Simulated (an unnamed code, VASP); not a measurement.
Two plane-wave programs on La3N2

```
La N
1.0
     4.34405    0.00000    0.00000
     0.00000    4.34405    0.00000
     0.00000    0.00000    6.25351
La N
3 2
Cartesian
  2.1720 0.0000 5.4959
  0.0000 2.1720 5.4959
  2.1720 2.1720 1.5677
  2.1720 0.0000 3.5863
  0.0000 2.1720 3.5863
```

Alike in both runs: task relaxation of cell and atoms; functional PBE; k mesh 4 × 4 × 4; occupations gaussian, width 0.1 eV; no spin polarisation.

|  | VASP | unnamed code |
| --- | --- | --- |
| version | VASP 6.6.1 | unnamed code |
| potentials or method | VASP PAW PBE potentials, release 64 (La, N), cutoff 600 eV | scalar-relativistic, plane waves, PAW |
| valence electrons in the cell | 43 | 43 |

```csv
,VASP,unnamed code,unnamed code less VASP
"gap on the k mesh at the Fermi level, each at its own relaxed structure (eV)",none,none,-
relaxed volume (Å³/atom),27.24,29.69,+2.455
relaxed cell length with the largest relative difference (Å),5.429,6.220,+0.7910
```

A gap of «none» marks a metal or a gap that the smearing closes. One of these differences is far larger than is usual between the two programs; its cause wasn't traced.

The k mesh is coarse, so the values compare programs but aren't converged. Neither program's run includes spin-orbit coupling. Noted on VASP's run: the volume moved by over 15 %.

How long it took:

- unnamed code: 45 s of wall time on 1 thread of an Intel Xeon 6975P-C (Granite Rapids), started by `dft run input.yaml --threads 1 --pin off --max-ram 2560MiB --backend cpu --events-out ev --progress --plain --runs-dir out`.

Each time is that of a single run on a host shared with other jobs, which can slow it. The unnamed code's time covers its whole relaxation, of 11 steps. The unnamed code was a development build.
